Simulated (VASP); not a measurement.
# V in VASP: settings compared

V is run at these levels: LDA, PBE+U, PBEsol+U; tasks: elastic constants, single point.

All numbers are computed with VASP 6.6.1; they aren't measurements. Logs are shortened: lines on timing, memory, paths and dates and some standing lists are left out, and cuts for length are marked.

### Step 1. The cell of the first run

Symmetry: Im-3m, No. 229, cubic system. Conventional cell: a = 3.029 Å, b = 3.029 Å, c = 3.029 Å, α = 90.00°, β = 90.00°, γ = 90.00°. V (site symmetry m-3m) has 14 V at 2.62 to 3.03 Å within 3.5 Å.

### Step 2. Elastic constants, LDA, collinear spin, ferromagnetic start

INCAR

```
ALGO     = Normal         # electronic algorithm
EDIFF    = 1E-8           # SCF threshold, eV
ENCUT    = 600            # plane-wave cutoff, eV
IBRION   = 6              # ionic algorithm
ISIF     = 3              # what is computed and relaxed
ISMEAR   = -1             # smearing method
ISPIN    = 2              # spin polarisation
LASPH    = T              # aspherical terms in the spheres
LCHARG   = F              # write CHGCAR
LMAXMIX  = 4              # l up to which the mixer works
LORBIT   = 11             # projections on sites
LREAL    = F              # projectors in reciprocal space
LWAVE    = F              # write WAVECAR
MAGMOM   = 2              # initial moments
NELM     = 150            # most SCF steps
NFREE    = 2            
NSW      = 1              # ionic steps
POTIM    = 0.015          # step
PREC     = Accurate       # precision mode
SIGMA    = 0.05           # smearing width, eV
```

KPOINTS

```
k-points
0
Gamma
  9 9 9
```

POSCAR

```
V
1.0
   -1.5143500000      1.5143500000      1.5143500000
    1.5143500000     -1.5143500000      1.5143500000
    1.5143500000      1.5143500000     -1.5143500000
V
1
Direct
    0.0000000000      0.0000000000      0.0000000000
```

Potentials or basis: VASP PAW LDA potentials, release 64 (V_sv).

Launch:

```console
cat potpaw_LDA.64/V_sv/POTCAR > POTCAR
mpirun -np 1 vasp_std > vasp.out
```

OUTCAR:

```text
EDIFF = 1E-8
   ENCUT = 600
   IBRION = 6
   ISIF = 3
   ISMEAR = -1
   ISPIN = 2
   LASPH = T
   LORBIT = 11
   LREAL = F
   NELM = 150
   NFREE = 2
   NSW = 1
   POTIM = 0.015
   PREC = Accurate

 ion  position               nearest neighbor table
   1  0.000  0.000  0.000-

  LATTYP: Found a body centered cubic cell.
 ALAT       =     3.0287000000

  Lattice vectors:

 A1 = (  -1.5143500000,   1.5143500000,   1.5143500000)
 A2 = (   1.5143500000,  -1.5143500000,   1.5143500000)
 A3 = (   1.5143500000,   1.5143500000,  -1.5143500000)

Analysis of symmetry for initial positions (statically):
=====================================================================
 Subroutine PRICEL returns:
 Original cell was already a primitive cell.

 Routine SETGRP: Setting up the symmetry group for a
 body centered cubic supercell.

 Subroutine GETGRP returns: Found 48 space group operations
 (whereof 48 operations were pure point group operations)
 out of a pool of 48 trial point group operations.

The static configuration has the point symmetry O_h .

Analysis of symmetry for dynamics (positions and initial velocities):
=====================================================================
 Subroutine PRICEL returns:
 Original cell was already a primitive cell.

 Routine SETGRP: Setting up the symmetry group for a
 body centered cubic supercell.

 Subroutine GETGRP returns: Found 48 space group operations
 (whereof 48 operations were pure point group operations)
 out of a pool of 48 trial point group operations.

The dynamic configuration has the point symmetry O_h .

Analysis of structural, dynamic, and magnetic symmetry:
=====================================================================
 Subroutine PRICEL returns:
 Original cell was already a primitive cell.

 Routine SETGRP: Setting up the symmetry group for a
 body centered cubic supercell.

 Subroutine GETGRP returns: Found 48 space group operations
 (whereof 48 operations were pure point group operations)
 out of a pool of 48 trial point group operations.

The overall configuration has the point symmetry O_h .

 Subroutine INISYM returns: Found 48 space group operations
 (whereof 48 operations are pure point group operations),
 and found     1 'primitive' translations

----------------------------------------------------------------------------------------

                                     Primitive cell

  volume of cell :      13.8912

  direct lattice vectors                    reciprocal lattice vectors
    -1.514350000  1.514350000  1.514350000     0.000000000  0.330174662  0.330174662
     1.514350000 -1.514350000  1.514350000     0.330174662  0.000000000  0.330174662
     1.514350000  1.514350000 -1.514350000     0.330174662  0.330174662  0.000000000

  length of vectors
     2.622931140  2.622931140  2.622931140     0.466937486  0.466937486  0.466937486

  position of ions in fractional coordinates (direct lattice)
     0.000000000  0.000000000  0.000000000

  ion indices of the primitive-cell ions
   primitive index   ion index
                 1           1

----------------------------------------------------------------------------------------

 KPOINTS: k-points

Automatic generation of k-mesh.
 Grid dimensions read from file:
 generate k-points for:    9    9    9

 Generating k-lattice:

  Cartesian coordinates                     Fractional coordinates (reciprocal lattice)
     0.000000000  0.036686074  0.036686074     0.111111111  0.000000000  0.000000000
     0.036686074  0.000000000  0.036686074     0.000000000  0.111111111  0.000000000
     0.036686074  0.036686074  0.000000000     0.000000000  0.000000000  0.111111111

  Length of vectors
     0.051881943  0.051881943  0.051881943

  Shift w.r.t. Gamma in fractional coordinates (k-lattice)
     0.000000000  0.000000000  0.000000000

 Subroutine IBZKPT returns following result:
 ===========================================

 Found     35 irreducible k-points:
[... 63 lines left out ...]
   IALGO  =     38    algorithm
   IMIX   =      4    mixing-type and parameters
     AMIX     =   0.40;   BMIX     =  1.00
     AMIX_MAG =   1.60;   BMIX_MAG =  1.00
  volume/ion in A,a.u.               =      13.89        93.74
  Fermi-wavevector in a.u.,A,eV,Ry     =   1.601313  3.026044 34.888125  2.564205
  Thomas-Fermi vector in A             =   2.698311
   LORBIT       =     11    0 simple, 1 ext, 2 COOP (PROOUT), +10 PAW based schemes
   GGA     = CA    functional components
   LHFCALC =     F    Hartree Fock is set to
   AEXX    =    0.0000 exact exchange contribution
   IVDW    =     0    specifies the selected vdW correction
   LEPSILON=     F    determine dielectric tensor
   LRPA    =     F    only Hartree local field effects (RPA)
 finite differences with symmetry
 spin polarized calculation
  energy-cutoff  :      600.00
  volume of cell :       13.89
 maximum number of plane-waves:       473
 NGX is ok and might be reduce to    24
   NGX = 11   NGY = 11   NGZ = 11

--------------------------------------- Ionic step        1  -------------------------------------------

 number of electron      13.0000003 magnetization       0.0000165

 number of electron      13.0000003 magnetization      -0.0000789

 Free energy of the ion-electron system (eV)
  ---------------------------------------------------
  ext. energy  EPLUGINS =         0.00000000
  ---------------------------------------------------
  free energy    TOTEN  =        -9.87552547 eV

  energy without entropy =       -9.85602112  energy(sigma->0) =       -9.86577330

------------------------ aborting loop because EDIFF is reached ----------------------------------------

  FORCE on cell =-STRESS in cart. coord.  units (eV):
  Direction    XX          YY          ZZ          XY          YZ          ZX
  --------------------------------------------------------------------------------------
  -------------------------------------------------------------------------------------
  Total       -1.5542853     -1.5542853     -1.5542853      0.0000000      0.0000000      0.0000000
  in kB     -179.2679088   -179.2679088   -179.2679088      0.0000000      0.0000000      0.0000000
  external PRESSURE =    -179.2679088 kB  Pullay stress =       0.0000000 kB
[... 90 lines left out ...]
  FREE ENERGIE OF THE ION-ELECTRON SYSTEM (eV)
  ---------------------------------------------------
  free  energy   TOTEN  =        -9.8971693583 eV

  energy  without entropy=       -9.8792760164  energy(sigma->0) =       -9.88822269

[... ionic steps 4 to 12 ...]

--------------------------------------- Ionic step       13  -------------------------------------------

 number of electron      13.0000003 magnetization      -0.0000001

 number of electron      13.0000003 magnetization       0.0000002
[... 71 lines left out ...]
 number of electron      13.0000002 magnetization      -0.0000000

 number of electron      13.0000002 magnetization       0.0000000

 Free energy of the ion-electron system (eV)
  ---------------------------------------------------
  ext. energy  EPLUGINS =         0.00000000
  ---------------------------------------------------
  free energy    TOTEN  =        -9.87552342 eV

  energy without entropy =       -9.85601922  energy(sigma->0) =       -9.86577132

 E-fermi :   9.1719     XC(G=0): -13.0535

 val. band max:        9.1674076970   @ k =   0.2222   0.0000   0.0000
 cond. band min:       9.1997936753   @ k =  -0.2222   0.3333   0.1111
 fundamental gap:      0.0323859783
 Fermi energy:         9.1718716415

 spin component 1

 k-point     1 :       0.0000    0.0000    0.0000
  band No.  band energies     occupation
      1     -53.8565      1.00000
      2     -27.6108      1.00000
      3     -27.6108      1.00000
      4     -27.6108      1.00000
      5       2.6541      1.00000
      6       9.5078      0.00121
      7       9.5078      0.00121
      8       9.5078      0.00121
      9      11.4242      0.00000
     10      11.4242      0.00000
     11      29.4072      0.00000
[... 310 lines left out ...]
  band No.  band energies     occupation
      1     -53.6404      1.00000
      2     -28.3646      1.00000
      3     -28.0035      1.00000
      4     -27.7418      1.00000
      5       6.8762      1.00000
      6       8.5320      1.00000
      7       8.6205      0.99998
      8      10.9361      0.00000
      9      12.5412      0.00000
     10      15.1341      0.00000
     11      18.8408      0.00000

 [... further k-points ...]

 spin component 2

 k-point     1 :       0.0000    0.0000    0.0000
  band No.  band energies     occupation
      1     -53.8565      1.00000
      2     -27.6108      1.00000
      3     -27.6108      1.00000
      4     -27.6108      1.00000
      5       2.6541      1.00000
      6       9.5078      0.00121
      7       9.5078      0.00121
      8       9.5078      0.00121
      9      11.4242      0.00000
     10      11.4242      0.00000
     11      29.4072      0.00000
[... 350 lines left out ...]
  FREE ENERGIE OF THE ION-ELECTRON SYSTEM (eV)
  ---------------------------------------------------
  free  energy   TOTEN  =        -9.8755234158 eV

  energy  without entropy=       -9.8560192171  energy(sigma->0) =       -9.86577132

 INTERNAL STRAIN TENSORS FROM STRAINED CELLS
 ============================================

 INTERNAL STRAIN TENSOR FOR ION    1 for displacements in x,y,z  (eV/Angst):
          X           Y           Z          XY          YZ          ZX
  --------------------------------------------------------------------------------
  x     0.00000     0.00000     0.00000    -0.00000     0.00000     0.00000
  y     0.00000     0.00000     0.00000     0.00000    -0.00000     0.00000
  z    -0.00000     0.00000     0.00000    -0.00000     0.00000    -0.00000

 INTERNAL STRAIN TENSORS FROM DISPLACED ATOMS
 ============================================

 INTERNAL STRAIN TENSOR FOR ION    1 for displacements in x,y,z  (eV/Angst):
          X           Y           Z          XY          YZ          ZX
  --------------------------------------------------------------------------------
  x     0.00000     0.00000     0.00000     0.00000     0.00000     0.00000
  y     0.00000     0.00000     0.00000     0.00000     0.00000     0.00000
  z     0.00000     0.00000     0.00000     0.00000     0.00000     0.00000

 Eigenvectors and eigenvalues of the dynamical matrix
 ----------------------------------------------------

   1 f/i=    0.000000 THz     0.000000 2PiTHz    0.000000 cm-1     0.000000 meV
             X         Y         Z           dx          dy          dz
      0.000000  0.000000  0.000000     1.000000    0.000000    0.000000

   2 f/i=    0.000000 THz     0.000000 2PiTHz    0.000000 cm-1     0.000000 meV
             X         Y         Z           dx          dy          dz
      0.000000  0.000000  0.000000     0.000000    1.000000    0.000000

   3 f/i=    0.000000 THz     0.000000 2PiTHz    0.000000 cm-1     0.000000 meV
             X         Y         Z           dx          dy          dz
      0.000000  0.000000  0.000000     0.000000    0.000000    1.000000

--------------------------------------------------------------------------------------------------------

 ELASTIC MODULI CONTR FROM IONIC RELAXATION (kBar)
 Direction    XX          YY          ZZ          XY          YZ          ZX
 --------------------------------------------------------------------------------
 XX           0.0000      0.0000      0.0000      0.0000      0.0000      0.0000
 YY           0.0000      0.0000      0.0000      0.0000      0.0000      0.0000
 ZZ           0.0000      0.0000      0.0000      0.0000      0.0000      0.0000
 XY           0.0000      0.0000      0.0000      0.0000      0.0000      0.0000
 YZ           0.0000      0.0000      0.0000      0.0000      0.0000      0.0000
 ZX           0.0000      0.0000      0.0000      0.0000      0.0000      0.0000
 --------------------------------------------------------------------------------

 TOTAL ELASTIC MODULI (kBar)
 Direction    XX          YY          ZZ          XY          YZ          ZX
 --------------------------------------------------------------------------------
 XX        1861.2774   1278.9469   1278.9469      0.0000     -0.0000      0.0000
 YY        1278.9469   1861.2774   1278.9469      0.0000     -0.0000      0.0000
 ZZ        1278.9469   1278.9469   1861.2774     -0.0000     -0.0000      0.0000
 XY           0.0000      0.0000     -0.0000   -475.6213     -0.0000     -0.0000
 YZ          -0.0000     -0.0000     -0.0000     -0.0000   -475.6213     -0.0000
 ZX           0.0000      0.0000      0.0000     -0.0000     -0.0000   -475.6213
 --------------------------------------------------------------------------------

 total charge

# of ion       s       p       d       tot
------------------------------------------
    1        2.334   6.202   3.095  11.631

 magnetization (x)

# of ion       s       p       d       tot
------------------------------------------
    1        0.000   0.000  -0.000  -0.000
```

Run time: 2.5 min. Hardware: 1 thread of Intel Xeon 6975P-C (Granite Rapids), shared host; peak memory 0.23 GiB.

What came out:

```yaml
Net_moment: 0.00 μB per cell
Valence_electrons_inside_the_program's_atomic_spheres: V 11.63
Elastic_constants_C11_C12_C44: 168, 110, -48 GPa
Voigt_bulk_modulus: 129 GPa
```

Elastic tensor in Voigt notation (GPa, in the Cartesian axes of the cell as first typed):
```
168 110 110   0   0   0
110 168 110   0   0   0
110 110 168   0   0   0
  0   0   0 -48   0   0
  0   0   0   0 -48   0
  0   0   0   0   0 -48
```

Clamped-ion elastic tensor (GPa):
```
168 110 110   0   0   0
110 168 110   0   0   0
110 110 168   0   0   0
  0   0   0 -48   0   0
  0   0   0   0 -48   0
  0   0   0   0   0 -48
```

Note on the elastic constants: the cell is under a tension of 17.9 GPa (a pressure of −17.9 GPa), the mean of the first three numbers on the first "in kB" line of OUTCAR. VASP's IBRION = 6 tables leave the pressure out of the nine constants of the upper-left block (C11, C12, …, C33). This is a convention, and it matters only for a stressed cell: the moduli and the test of stability need the slopes of stress against strain, which include it. So 17.9 GPa was taken from those nine, and the others, such as C44, are unchanged. That makes C11 168 GPa in place of 186, and the Voigt bulk modulus 129 GPa in place of 147. The table in the OUTCAR excerpt is as VASP printed it.

Caveat: the cell is under stress, which shifts elastic constants; the elastic tensor has a negative eigenvalue, so either the cell is unstable as it stands or the mesh is too thin.

(Part 1 of 2 ends here.)
